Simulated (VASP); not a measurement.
# Cu in VASP: single point with PBE

Aim: the single point of Cu with PBE.

All numbers are computed with VASP 6.6.1; they aren't measurements. Logs are shortened: lines on timing, memory, paths and dates and some standing lists are left out, and cuts for length are marked.

## 1. The cell of the first run

The cell holds a slab with vacuum, 8 atoms: a = 3.673 Å, b = 3.673 Å, c = 28.333 Å, α = 90.00°, β = 90.00°, γ = 90.00°.

## 2. Single point, PBE

Contents of INCAR:

```
SYSTEM = Cu
  PREC = Accurate
  ENCUT = 520
  EDIFF = 1E-6
  ISMEAR = 1
  SIGMA = 0.1
  LREAL = .FALSE.
  LASPH = .TRUE.
  NELM = 120
  ALGO = Normal
  ISIF = 2
  LWAVE = .FALSE.
  LCHARG = .FALSE.
  LDIPOL = .TRUE.
  IDIPOL = 3
  DIPOL = 0.5 0.5 0.683
  GGA = PE
  NBANDS = 54
  GGA_COMPAT = .FALSE.
  NELMDL = -8
```

Contents of KPOINTS:

```
regular mesh
0
G
  10 10 1
  0 0 0
```

Contents of POSCAR:

```
Cu
1.0
    3.6734772213      0.0000000000      0.0000000000
    0.0000000000      3.6734772213      0.0000000000
    0.0000000000      0.0000000000     28.3327450876
Cu
8
Direct
    0.5000000000      0.5000000000      0.5969371754
    0.0000000000      0.0000000000      0.5792232054
    0.0000000000      0.5000000000      0.6520446015
    0.5000000000      0.0000000000      0.6520446015
    0.5000000000      0.5000000000      0.7154918204
    0.0000000000      0.0000000000      0.7155190996
    1.0000000000      0.5000000000      0.7763574956
    0.5000000000      0.0000000000      0.7763574956
```

Potentials or basis: VASP PAW PBE potentials, release 64 (Cu).

The run is started by

```bash
$ cat potpaw_PBE.64/Cu/POTCAR > POTCAR
$ mpirun -np 1 vasp_std > vasp.out
```

OUTCAR:

```text
SYSTEM = Cu
   PREC = Accurate
   ENCUT = 520
   EDIFF = 1E-6
   ISMEAR = 1
   LREAL = .FALSE.
   LASPH = .TRUE.
   NELM = 120
   ISIF = 2
   GGA = PE
   NELMDL = -8

 ion  position               nearest neighbor table
   1  0.500  0.500  0.597-   3 2.41   4 2.41   4 2.41   3 2.41   2 2.65   2 2.65   2 2.65   2 2.65

   2  0.000  0.000  0.579-   1 2.65   1 2.65   1 2.65   1 2.65   3 2.76   4 2.76   4 2.76   3 2.76

   3  0.000  0.500  0.652-   1 2.41   1 2.41   5 2.57   5 2.57   6 2.57   6 2.57   4 2.60   4 2.60
                             4 2.60   4 2.60   2 2.76   2 2.76
   4  0.500  0.000  0.652-   1 2.41   1 2.41   5 2.57   5 2.57   6 2.57   6 2.57   3 2.60   3 2.60
                             3 2.60   3 2.60   2 2.76   2 2.76
   5  0.500  0.500  0.715-   7 2.52   8 2.52   8 2.52   7 2.52   4 2.57   3 2.57   3 2.57   4 2.57
                             6 2.60   6 2.60   6 2.60   6 2.60
   6  0.000  0.000  0.716-   7 2.52   8 2.52   7 2.52   8 2.52   3 2.57   3 2.57   4 2.57   4 2.57
                             5 2.60   5 2.60   5 2.60   5 2.60
   7  0.000  0.500  0.776-   6 2.52   6 2.52   5 2.52   5 2.52   8 2.60   8 2.60   8 2.60   8 2.60

   8  0.500  0.000  0.776-   6 2.52   6 2.52   5 2.52   5 2.52   7 2.60   7 2.60   7 2.60   7 2.60

  LATTYP: Found a simple tetragonal cell.
 ALAT       =     3.6734772213
 C/A-ratio  =     7.7127863822

  Lattice vectors:

 A1 = (   3.6734772213,   0.0000000000,   0.0000000000)
 A2 = (   0.0000000000,   3.6734772213,   0.0000000000)
 A3 = (   0.0000000000,   0.0000000000,  28.3327450876)

Analysis of symmetry for initial positions (statically):
=====================================================================
 Subroutine PRICEL returns:
 Original cell was already a primitive cell.

 Routine SETGRP: Setting up the symmetry group for a
 simple tetragonal supercell.

 Subroutine GETGRP returns: Found  8 space group operations
 (whereof  8 operations were pure point group operations)
 out of a pool of 16 trial point group operations.

The static configuration has the point symmetry C_4v.

Analysis of symmetry for dynamics (positions and initial velocities):
=====================================================================
 Subroutine PRICEL returns:
 Original cell was already a primitive cell.

 Routine SETGRP: Setting up the symmetry group for a
 simple tetragonal supercell.

 Subroutine GETGRP returns: Found  8 space group operations
 (whereof  8 operations were pure point group operations)
 out of a pool of 16 trial point group operations.

The dynamic configuration has the point symmetry C_4v.

 Subroutine INISYM returns: Found  8 space group operations
 (whereof  8 operations are pure point group operations),
 and found     1 'primitive' translations

----------------------------------------------------------------------------------------

                                     Primitive cell

  volume of cell :     382.3344

  direct lattice vectors                    reciprocal lattice vectors
     3.673477221  0.000000000  0.000000000     0.272221642  0.000000000  0.000000000
     0.000000000  3.673477221  0.000000000     0.000000000  0.272221642  0.000000000
     0.000000000  0.000000000 28.332745088     0.000000000  0.000000000  0.035294850

  length of vectors
     3.673477221  3.673477221 28.332745088     0.272221642  0.272221642  0.035294850

  position of ions in fractional coordinates (direct lattice)
     0.500000000  0.500000000  0.596937175
     0.000000000  0.000000000  0.579223205
     0.000000000  0.500000000  0.652044602
     0.500000000  0.000000000  0.652044602
     0.500000000  0.500000000  0.715491820
     0.000000000  0.000000000  0.715519100
     0.000000000  0.500000000  0.776357496
     0.500000000  0.000000000  0.776357496

  ion indices of the primitive-cell ions
   primitive index   ion index
                 1           1
                 2           2
                 3           3
                 4           4
                 5           5
                 6           6
                 7           7
                 8           8

----------------------------------------------------------------------------------------

 KPOINTS: regular mesh

Automatic generation of k-mesh.
 Grid dimensions read from file:
 generate k-points for:   10   10    1

 Generating k-lattice:

  Cartesian coordinates                     Fractional coordinates (reciprocal lattice)
     0.027222164  0.000000000  0.000000000     0.100000000  0.000000000  0.000000000
     0.000000000  0.027222164  0.000000000     0.000000000  0.100000000  0.000000000
     0.000000000  0.000000000  0.035294850     0.000000000  0.000000000  1.000000000

  Length of vectors
     0.027222164  0.027222164  0.035294850

  Shift w.r.t. Gamma in fractional coordinates (k-lattice)
     0.000000000  0.000000000  0.000000000

 Subroutine IBZKPT returns following result:
 ===========================================

 Found     21 irreducible k-points:

 Following reciprocal coordinates:
            Coordinates               Weight
  0.000000  0.000000  0.000000      1.000000
  0.100000  0.000000  0.000000      4.000000
  0.200000  0.000000  0.000000      4.000000
  0.300000  0.000000  0.000000      4.000000
  0.400000  0.000000  0.000000      4.000000
  0.500000  0.000000  0.000000      2.000000
[... 13 lines left out ...]
  0.500000  0.400000  0.000000      4.000000
  0.500000  0.500000  0.000000      1.000000
   k-points           NKPTS =     21   k-points in BZ     NKDIM =     21   number of bands    NBANDS=     54
   number of dos      NEDOS =    301   number of ions     NIONS =      8
   total plane-waves  NPLWV = 169344
   dimension x,y,z NGX =    28 NGY =   28 NGZ =  216
   dimension x,y,z NGXF=    56 NGYF=   56 NGZF=  432
   ions per type =               8
   NGX,Y,Z   is equivalent  to a cutoff of  12.67, 12.67, 12.67 a.u.
   NGXF,Y,Z  is equivalent  to a cutoff of  25.34, 25.34, 25.35 a.u.
 SYSTEM =  Cu
   PREC   = accura    normal or accurate (medium, high low for compatibility)
   ISTART =      0    job   : 0-new  1-cont  2-samecut
   ICHARG =      2    charge: 1-file 2-atom 10-const
   ISPIN  =      1    spin polarized calculation?
   LNONCOLLINEAR =      F non collinear calculations
   LSORBIT =      F    spin-orbit coupling
   LASPH  =      T    aspherical Exc in radial PAW
   ENCUT  =  520.0 eV  38.22 Ry    6.18 a.u.   6.83  6.83 52.68*2*pi/ulx,y,z
   NELM   =    120;   NELMIN=  2; NELMDL= -8     # of ELM steps
   EDIFF  = 0.1E-05   stopping-criterion for ELM
   LREAL  =      F    real-space projection
   EDIFFG = 0.1E-04   stopping-criterion for IOM
   NSW    =      0    number of steps for IOM
   IBRION =     -1    ionic relax: 0-MD 1-quasi-New 2-CG
   NFREE  =      0    steps in history (QN), initial steepest desc. (CG)
   ISIF   =      2    stress and relaxation
   ISYM   =      2    0-nonsym 1-usesym 2-fastsym
   POTIM  = 0.5000    time-step for ionic-motion
   TEBEG  =    0.0;   TEEND  =   0.0 temperature during run
   PSTRESS=    0.0 pullay stress
   NELECT =      88.0000    total number of electrons
   NUPDOWN=      -1.0000    fix difference up-down
   EMIN   =  10.00;   EMAX   =-10.00  energy-range for DOS
   EFERMI =   0.00;   METHOD = LEGACY
   ISMEAR =     1;   SIGMA  =   0.10  broadening in eV -4-tet -1-fermi 0-gaus
   EFERMI_NEDOS =   21; number of points for ismear=-14 and -15
   IALGO  =     38    algorithm
   IMIX   =      4    mixing-type and parameters
     AMIX     =   0.40;   BMIX     =  1.00
     AMIX_MAG =   1.60;   BMIX_MAG =  1.00
  volume/ion in A,a.u.               =      47.79       322.51
  Fermi-wavevector in a.u.,A,eV,Ry     =   1.003278  1.895920 13.695171  1.006567
  Thomas-Fermi vector in A             =   2.135819
   LORBIT       =      0    0 simple, 1 ext, 2 COOP (PROOUT), +10 PAW based schemes
   GGA     = PE    functional components
   LHFCALC =     F    Hartree Fock is set to
   AEXX    =    0.0000 exact exchange contribution
   IVDW    =     0    specifies the selected vdW correction
   LEPSILON=     F    determine dielectric tensor
   LRPA    =     F    only Hartree local field effects (RPA)
 non-spin polarized calculation
 Methfessel and Paxton  Order N= 1 SIGMA  =   0.10
  energy-cutoff  :      520.00
  volume of cell :      382.33
 maximum number of plane-waves:     10356
 NGX is ok and might be reduce to    28

 number of electron      88.0000130 magnetization

 dipolmoment           0.000000      0.000000      0.006494 electrons x Angstroem

 Free energy of the ion-electron system (eV)
  ---------------------------------------------------
  ext. energy  EPLUGINS =         0.00000000
  ---------------------------------------------------
  free energy    TOTEN  =       -27.12271017 eV

  energy without entropy =      -27.12364161  energy(sigma->0) =      -27.12302065

 E-fermi :  -1.4252     XC(G=0):  -3.8802

 val. band max:       -1.4928349804   @ k =   0.5000   0.5000   0.0000
 cond. band min:      -1.3838187354   @ k =   0.1000   0.1000   0.0000
 fundamental gap:      0.1090162450
 Fermi energy:        -1.4252488415

 k-point     1 :       0.0000    0.0000    0.0000
  band No.  band energies     occupation
      1     -10.0299      2.00000
      2      -8.3094      2.00000
      3      -6.3354      2.00000
      4      -6.0991      2.00000
      5      -5.9467      2.00000
      6      -5.8044      2.00000
[... 46 lines left out ...]
     53       3.7729      0.00000
     54       4.7204      0.00000

 k-point     2 :       0.1000    0.0000    0.0000
  band No.  band energies     occupation
      1      -9.9147      2.00000
      2      -8.2035      2.00000
      3      -6.2554      2.00000
      4      -6.0501      2.00000
      5      -5.9186      2.00000
      6      -5.7643      2.00000
[... 1075 lines left out ...]
 k-point    21 :       0.5000    0.5000    0.0000
  band No.  band energies     occupation
      1      -6.2765      2.00000
      2      -6.2614      2.00000
      3      -6.2120      2.00000
      4      -6.2120      2.00000
      5      -5.5972      2.00000
      6      -5.5972      2.00000
[... 46 lines left out ...]
     53       4.4260      0.00000
     54       4.4260      0.00000

------------------------ aborting loop because EDIFF is reached ----------------------------------------

 vacuum level on the upper side and lower side of the slab       (xc-potential included)         0.036        -0.049

  FORCE on cell =-STRESS in cart. coord.  units (eV):
  Direction    XX          YY          ZZ          XY          YZ          ZX
  --------------------------------------------------------------------------------------
  -------------------------------------------------------------------------------------
  Total       -3.0867806     -3.0867806     -0.2029308      0.0000000      0.0000000      0.0000000
  in kB      -12.9351953    -12.9351953     -0.8503842      0.0000000      0.0000000      0.0000000
  external PRESSURE =      -8.9069249 kB  Pullay stress =       0.0000000 kB

 VOLUME and BASIS-vectors are now :
 -----------------------------------------------------------------------------
  energy-cutoff  :      520.00
  volume of cell :      382.33
      direct lattice vectors                 reciprocal lattice vectors
     3.673477221  0.000000000  0.000000000     0.272221642  0.000000000  0.000000000
     0.000000000  3.673477221  0.000000000     0.000000000  0.272221642  0.000000000
     0.000000000  0.000000000 28.332745088     0.000000000  0.000000000  0.035294850

 POSITION                                       TOTAL-FORCE (eV/Angst)
 -----------------------------------------------------------------------------------
      1.83674      1.83674     16.91287         0.000000     -0.000000     -1.028400
      0.00000      0.00000     16.41098         0.000000      0.000000      0.973966
      0.00000      1.83674     18.47421         0.000000      0.000000     -0.000087
      1.83674      0.00000     18.47421         0.000000      0.000000     -0.000087
      1.83674      1.83674     20.27185         0.000000      0.000000     -0.039995
      0.00000      0.00000     20.27262         0.000000      0.000000      0.004826
      0.00000      1.83674     21.99634        -0.000000      0.000000      0.044889
      1.83674      0.00000     21.99634        -0.000000      0.000000      0.044889
 -----------------------------------------------------------------------------------
    total drift:                                0.000000      0.000000     -0.002210

  FREE ENERGIE OF THE ION-ELECTRON SYSTEM (eV)
  ---------------------------------------------------
  free  energy   TOTEN  =       -27.1227101692 eV

  energy  without entropy=      -27.1236416138  energy(sigma->0) =      -27.12302065

 vacuum level on the upper side and lower side of the slab         3.045         2.958
```

It took 24 min on 1 thread of Oxide Virtual Turin-like, shared host; peak memory 0.55 GiB.

Results:

```yaml
Free_energy: -27.1227 eV
Largest_force: 1.028 eV/Å
Band_gap_on_the_k_mesh: zero (bands 44 and 45 overlap by 1.18 eV)
```

Forces in eV/Å, atoms in the order of the input:
```
Cu   0.000  0.000 -1.028
Cu   0.000  0.000  0.974
Cu   0.000  0.000  0.000
Cu   0.000  0.000  0.000
Cu   0.000  0.000 -0.040
Cu   0.000  0.000  0.005
Cu   0.000  0.000  0.045
Cu   0.000  0.000  0.045
```

Levels at points of the mesh, in eV from the Fermi level:
```csv
k point,band 41,band 42,band 43,band 44,band 45,band 46,band 47,band 48
"(0.00, 0.00, 0.00)",-1.47,-1.24,-1.16,-0.27,1.40,2.31,2.31,4.17
"(0.50, 0.00, 0.00)",-1.51,-1.38,-1.17,-1.09,0.29,0.39,2.74,2.76
"(0.50, 0.50, 0.00)",-0.69,-0.36,-0.36,-0.17,-0.08,-0.07,0.07,0.07
```

The gap in the log of VASP goes by the Fermi energy; the results here count the filled bands.